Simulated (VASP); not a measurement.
# B3W2 in VASP: further runs

B3W2 is run at these levels: PBE, PBEsol; tasks: single point.

All numbers are computed with VASP 6.6.1; they aren't measurements. Logs are shortened: lines on timing, memory, paths and dates and some standing lists are left out, and cuts for length are marked.

### Step 1. The cell of the first run

The cell holds a slab with vacuum, 10 atoms: a = 3.020 Å, b = 3.020 Å, c = 24.150 Å, α = 90.00°, β = 90.00°, γ = 120.00°.

### Step 2. Single point, PBE

The input, INCAR:

```
PREC     = Accurate       # precision mode
ENCUT    = 420            # plane-wave cutoff, eV
EDIFF    = 1E-6           # SCF threshold, eV
ISMEAR   = 1              # smearing method
SIGMA    = 0.1            # smearing width, eV
LREAL    = F              # projectors in reciprocal space
LASPH    = T              # aspherical terms in the spheres
NELM     = 120            # most SCF steps
ALGO     = Normal         # electronic algorithm
ISIF     = 2              # what is computed and relaxed
LWAVE    = F              # write WAVECAR
LCHARG   = T              # write CHGCAR
LDIPOL   = T            
IDIPOL   = 3            
DIPOL    = 0.5 0.5 0.500
GGA      = PE             # functional
LELF     = T              # ELF
LVHAR    = T            
LVACPOTAV= T            
NBANDS   = 48             # bands
GGA_COMPAT= F            
NELMDL   = -8
```

The input, KPOINTS:

```
Automatic mesh
0
Gamma
  7 7 1
```

The input, POSCAR:

```
B3W2
1.0
    3.0200014205      0.0000000000      0.0000000000
   -1.5100007102      2.6153979496      0.0000000000
    0.0000000000      0.0000000000     24.1500000000
W B
4 6
Direct
    0.0000000000      0.0000000000      0.3105590062
    0.0000000000      0.0000000000      0.4368530021
    0.0000000000      0.0000000000      0.5631469979
    0.0000000000      0.0000000000      0.6894409938
    0.3333333333      0.6666666666      0.3737060041
    0.6666666667      0.3333333334      0.3737060041
    0.3333333333      0.6666666666      0.5000000000
    0.6666666667      0.3333333334      0.5000000000
    0.3333333333      0.6666666666      0.6262939959
    0.6666666667      0.3333333334      0.6262939959
```

Potentials or basis: VASP PAW PBE potentials, release 64 (W_sv, B).

Run with:

```sh
cat potpaw_PBE.64/W_sv/POTCAR potpaw_PBE.64/B/POTCAR > POTCAR
mpirun -np 1 vasp_std > vasp.out
```

OUTCAR:

```text
PREC = Accurate
   ENCUT = 420
   EDIFF = 1E-6
   ISMEAR = 1
   LREAL = F
   LASPH = T
   NELM = 120
   ISIF = 2
   GGA = PE
   NELMDL = -8

 ion  position               nearest neighbor table
   1  0.000  0.000  0.311-   5 2.32   6 2.32   6 2.32   5 2.32   6 2.32   5 2.32   2 3.05
   2  0.000  0.000  0.437-   7 2.32   8 2.32   8 2.32   7 2.32   8 2.32   7 2.32   5 2.32   6 2.32
                             6 2.32   5 2.32   5 2.32   6 2.32   3 3.05   1 3.05
   3  0.000  0.000  0.563-   7 2.32   8 2.32   8 2.32   7 2.32   8 2.32   7 2.32  10 2.32   9 2.32
                            10 2.32   9 2.32  10 2.32   9 2.32   2 3.05   4 3.05
   4  0.000  0.000  0.689-   9 2.32  10 2.32  10 2.32   9 2.32  10 2.32   9 2.32   3 3.05
   5  0.333  0.667  0.374-   6 1.74   6 1.74   6 1.74   1 2.32   1 2.32   1 2.32   2 2.32   2 2.32
                             2 2.32
   6  0.667  0.333  0.374-   5 1.74   5 1.74   5 1.74   1 2.32   1 2.32   1 2.32   2 2.32   2 2.32
                             2 2.32
   7  0.333  0.667  0.500-   8 1.74   8 1.74   8 1.74   3 2.32   2 2.32   2 2.32   3 2.32   3 2.32
                             2 2.32
   8  0.667  0.333  0.500-   7 1.74   7 1.74   7 1.74   2 2.32   3 2.32   2 2.32   3 2.32   2 2.32
                             3 2.32
   9  0.333  0.667  0.626-  10 1.74  10 1.74  10 1.74   4 2.32   4 2.32   4 2.32   3 2.32   3 2.32
                             3 2.32
  10  0.667  0.333  0.626-   9 1.74   9 1.74   9 1.74   4 2.32   4 2.32   4 2.32   3 2.32   3 2.32
                             3 2.32

  LATTYP: Found a hexagonal cell.
 ALAT       =     3.0200014205
 C/A-ratio  =     7.9966849804

  Lattice vectors:

 A1 = (   3.0200014205,   0.0000000000,   0.0000000000)
 A2 = (  -1.5100007102,   2.6153979496,   0.0000000000)
 A3 = (   0.0000000000,   0.0000000000,  24.1500000000)

Analysis of symmetry for initial positions (statically):
=====================================================================
 Subroutine PRICEL returns:
 Original cell was already a primitive cell.

 Routine SETGRP: Setting up the symmetry group for a
 hexagonal supercell.

 Subroutine GETGRP returns: Found 24 space group operations
 (whereof 24 operations were pure point group operations)
 out of a pool of 24 trial point group operations.

The static configuration has the point symmetry D_6h.

Analysis of symmetry for dynamics (positions and initial velocities):
=====================================================================
 Subroutine PRICEL returns:
 Original cell was already a primitive cell.

 Routine SETGRP: Setting up the symmetry group for a
 hexagonal supercell.

 Subroutine GETGRP returns: Found 24 space group operations
 (whereof 24 operations were pure point group operations)
 out of a pool of 24 trial point group operations.

The dynamic configuration has the point symmetry D_6h.

 Subroutine INISYM returns: Found 24 space group operations
 (whereof 24 operations are pure point group operations),
 and found     1 'primitive' translations

----------------------------------------------------------------------------------------

                                     Primitive cell

  volume of cell :     190.7489

  direct lattice vectors                    reciprocal lattice vectors
     3.020001420  0.000000000  0.000000000     0.331125672  0.191175496  0.000000000
    -1.510000710  2.615397950  0.000000000     0.000000000  0.382350992  0.000000000
     0.000000000  0.000000000 24.150000000     0.000000000  0.000000000  0.041407867

  length of vectors
     3.020001420  3.020001420 24.150000000     0.382350992  0.382350992  0.041407867

  position of ions in fractional coordinates (direct lattice)
     0.000000000  0.000000000  0.310559006
     0.000000000  0.000000000  0.436853002
     0.000000000  0.000000000  0.563146998
     0.000000000  0.000000000  0.689440994
     0.333333333  0.666666667  0.373706004
     0.666666667  0.333333333  0.373706004
     0.333333333  0.666666667  0.500000000
     0.666666667  0.333333333  0.500000000
     0.333333333  0.666666667  0.626293996
     0.666666667  0.333333333  0.626293996

  ion indices of the primitive-cell ions
   primitive index   ion index
                 1           1
                 2           2
                 3           3
                 4           4
                 5           5
                 6           6
                 7           7
                 8           8
                 9           9
                10          10

----------------------------------------------------------------------------------------

 KPOINTS: Automatic mesh

Automatic generation of k-mesh.
 Grid dimensions read from file:
 generate k-points for:    7    7    1

 Generating k-lattice:

  Cartesian coordinates                     Fractional coordinates (reciprocal lattice)
     0.047303667  0.027310785  0.000000000     0.142857143 -0.000000000  0.000000000
     0.000000000  0.054621570  0.000000000     0.000000000  0.142857143  0.000000000
     0.000000000  0.000000000  0.041407867     0.000000000  0.000000000  1.000000000

  Length of vectors
     0.054621570  0.054621570  0.041407867

  Shift w.r.t. Gamma in fractional coordinates (k-lattice)
     0.000000000  0.000000000  0.000000000

 Subroutine IBZKPT returns following result:
 ===========================================

 Found      8 irreducible k-points:

 Following reciprocal coordinates:
            Coordinates               Weight
  0.000000  0.000000  0.000000      1.000000
  0.142857  0.000000  0.000000      6.000000
  0.285714  0.000000  0.000000      6.000000
  0.428571  0.000000  0.000000      6.000000
  0.142857  0.142857  0.000000      6.000000
  0.285714  0.142857  0.000000     12.000000
  0.428571  0.142857  0.000000      6.000000
  0.285714  0.285714  0.000000      6.000000
   k-points           NKPTS =      8   k-points in BZ     NKDIM =      8   number of bands    NBANDS=     48
   number of dos      NEDOS =    301   number of ions     NIONS =     10
   total plane-waves  NPLWV =  64800
   dimension x,y,z NGX =    20 NGY =   20 NGZ =  162
   dimension x,y,z NGXF=    40 NGYF=   40 NGZF=  324
   ions per type =               4   6
   NGX,Y,Z   is equivalent  to a cutoff of  11.01, 11.01, 11.15 a.u.
   NGXF,Y,Z  is equivalent  to a cutoff of  22.02, 22.02, 22.30 a.u.
 SYSTEM =  unknown system
   PREC   = accura    normal or accurate (medium, high low for compatibility)
   ISTART =      0    job   : 0-new  1-cont  2-samecut
   ICHARG =      2    charge: 1-file 2-atom 10-const
   ISPIN  =      1    spin polarized calculation?
   LNONCOLLINEAR =      F non collinear calculations
   LSORBIT =      F    spin-orbit coupling
   LASPH  =      T    aspherical Exc in radial PAW
   ENCUT  =  420.0 eV  30.87 Ry    5.56 a.u.   5.05  5.05 40.36*2*pi/ulx,y,z
   NELM   =    120;   NELMIN=  2; NELMDL= -8     # of ELM steps
   EDIFF  = 0.1E-05   stopping-criterion for ELM
   LREAL  =      F    real-space projection
   EDIFFG = 0.1E-04   stopping-criterion for IOM
   NSW    =      0    number of steps for IOM
   IBRION =     -1    ionic relax: 0-MD 1-quasi-New 2-CG
   NFREE  =      0    steps in history (QN), initial steepest desc. (CG)
   ISIF   =      2    stress and relaxation
   ISYM   =      2    0-nonsym 1-usesym 2-fastsym
   POTIM  = 0.5000    time-step for ionic-motion
   TEBEG  =    0.0;   TEEND  =   0.0 temperature during run
   PSTRESS=    0.0 pullay stress
   NELECT =      74.0000    total number of electrons
   NUPDOWN=      -1.0000    fix difference up-down
   EMIN   =  10.00;   EMAX   =-10.00  energy-range for DOS
   EFERMI =   0.00;   METHOD = LEGACY
   ISMEAR =     1;   SIGMA  =   0.10  broadening in eV -4-tet -1-fermi 0-gaus
   EFERMI_NEDOS =   21; number of points for ismear=-14 and -15
   IALGO  =     38    algorithm
   IMIX   =      4    mixing-type and parameters
     AMIX     =   0.40;   BMIX     =  1.00
     AMIX_MAG =   1.60;   BMIX_MAG =  1.00
  volume/ion in A,a.u.               =      19.07       128.72
  Fermi-wavevector in a.u.,A,eV,Ry     =   1.193983  2.256300 19.396395  1.425595
  Thomas-Fermi vector in A             =   2.329984
   LORBIT       =      0    0 simple, 1 ext, 2 COOP (PROOUT), +10 PAW based schemes
   GGA     = PE    functional components
   LHFCALC =     F    Hartree Fock is set to
   AEXX    =    0.0000 exact exchange contribution
   IVDW    =     0    specifies the selected vdW correction
   LEPSILON=     F    determine dielectric tensor
   LRPA    =     F    only Hartree local field effects (RPA)
 non-spin polarized calculation
 Methfessel and Paxton  Order N= 1 SIGMA  =   0.10
  energy-cutoff  :      420.00
  volume of cell :      190.75
 maximum number of plane-waves:      3757
   NGX = 11   NGY = 11   NGZ = 81

 dipolmoment           0.000000      0.000000     -0.000000 electrons x Angstroem

 number of electron      74.0000017 magnetization

 dipolmoment           0.000000      0.000000      0.000000 electrons x Angstroem

 Free energy of the ion-electron system (eV)
  ---------------------------------------------------
  ext. energy  EPLUGINS =         0.00000000
  ---------------------------------------------------
  free energy    TOTEN  =       -89.58292309 eV

  energy without entropy =      -89.58187167  energy(sigma->0) =      -89.58257261

 E-fermi :   3.3238     XC(G=0):  -7.4203

 val. band max:        3.2796046163   @ k =   0.2857   0.0000   0.0000
 cond. band min:       3.3296343622   @ k =   0.2857   0.0000   0.0000
 fundamental gap:      0.0500297459
 Fermi energy:         3.3238499910

 k-point     1 :       0.0000    0.0000    0.0000
  band No.  band energies     occupation
      1     -71.8465      2.00000
      2     -71.8377      2.00000
      3     -71.1129      2.00000
      4     -71.1129      2.00000
      5     -36.5878      2.00000
      6     -36.3743      2.00000
[... 40 lines left out ...]
     47       5.1168     -0.00000
     48       5.1168     -0.00000

 k-point     2 :       0.1429    0.0000    0.0000
  band No.  band energies     occupation
      1     -71.8396      2.00000
      2     -71.8309      2.00000
      3     -71.1066      2.00000
      4     -71.1066      2.00000
      5     -36.5656      2.00000
      6     -36.3549      2.00000
[... 40 lines left out ...]
     47       5.7956      0.00000
     48       6.0444      0.00000

 k-point     3 :       0.2857    0.0000    0.0000
  band No.  band energies     occupation
      1     -71.8242      2.00000
      2     -71.8156      2.00000
      3     -71.0926      2.00000
      4     -71.0926      2.00000
      5     -36.5152      2.00000
      6     -36.3111      2.00000
[... 244 lines left out ...]
     47       7.1343      0.00000
     48       8.3241      0.00000

 k-point     8 :       0.2857    0.2857    0.0000
  band No.  band energies     occupation
      1     -71.8068      2.00000
      2     -71.7983      2.00000
      3     -71.0768      2.00000
      4     -71.0768      2.00000
      5     -36.4579      2.00000
      6     -36.3716      2.00000
[... 40 lines left out ...]
     47       8.0493      0.00000
     48       8.3686      0.00000

------------------------ aborting loop because EDIFF is reached ----------------------------------------

  FORCE on cell =-STRESS in cart. coord.  units (eV):
  Direction    XX          YY          ZZ          XY          YZ          ZX
  --------------------------------------------------------------------------------------
  -------------------------------------------------------------------------------------
  Total        9.5908996      9.5908996     10.6403942      0.0000000      0.0000000      0.0000000
  in kB       80.5578497     80.5578497     89.3729797      0.0000000      0.0000000      0.0000000
  external PRESSURE =      83.4962264 kB  Pullay stress =       0.0000000 kB

 VOLUME and BASIS-vectors are now :
 -----------------------------------------------------------------------------
  energy-cutoff  :      420.00
  volume of cell :      190.75
      direct lattice vectors                 reciprocal lattice vectors
     3.020001420  0.000000000  0.000000000     0.331125672  0.191175496  0.000000000
    -1.510000710  2.615397950  0.000000000     0.000000000  0.382350992  0.000000000
     0.000000000  0.000000000 24.150000000     0.000000000  0.000000000  0.041407867

 POSITION                                       TOTAL-FORCE (eV/Angst)
 -----------------------------------------------------------------------------------
      0.00000      0.00000      7.50000         0.000000     -0.000000      0.910215
      0.00000      0.00000     10.55000         0.000000      0.000000      0.042509
      0.00000      0.00000     13.60000         0.000000     -0.000000     -0.042509
      0.00000      0.00000     16.65000         0.000000      0.000000     -0.910215
      0.00000      1.74360      9.02500        -0.000000      0.000000     -1.569498
      1.51000      0.87180      9.02500        -0.000000     -0.000000     -1.569498
      0.00000      1.74360     12.07500         0.000000      0.000000      0.000000
      1.51000      0.87180     12.07500        -0.000000      0.000000      0.000000
      0.00000      1.74360     15.12500        -0.000000      0.000000      1.569498
      1.51000      0.87180     15.12500        -0.000000     -0.000000      1.569498
 -----------------------------------------------------------------------------------
    total drift:                                0.000000     -0.000000      0.000000

  FREE ENERGIE OF THE ION-ELECTRON SYSTEM (eV)
  ---------------------------------------------------
  free  energy   TOTEN  =       -89.5829230872 eV

  energy  without entropy=      -89.5818716661  energy(sigma->0) =      -89.58257261

 vacuum level on the upper side and lower side of the slab         8.515         8.515
```

Run time: 2.3 min. Hardware: 1 thread of Intel Xeon (Emerald Rapids), shared host; peak memory 0.26 GiB.

What came out:

```yaml
Free_energy: -89.5829 eV
Largest_force: 1.569 eV/Å
Band_gap_on_the_k_mesh: zero (bands 37 and 38 overlap by 1.62 eV)
```

Forces in eV/Å, atoms in the order of the input:
```
W    0.000  0.000  0.910
W    0.000  0.000  0.043
W    0.000  0.000 -0.043
W    0.000  0.000 -0.910
B    0.000  0.000 -1.569
B    0.000  0.000 -1.569
B    0.000  0.000  0.000
B    0.000  0.000  0.000
B    0.000  0.000  1.569
B    0.000  0.000  1.569
```

Caveat: spin-orbit coupling is left out, which moves the levels of the heavy elements.

[end of part 1 of 3]

The gap in the log of VASP goes by the Fermi energy; the results here count the filled bands.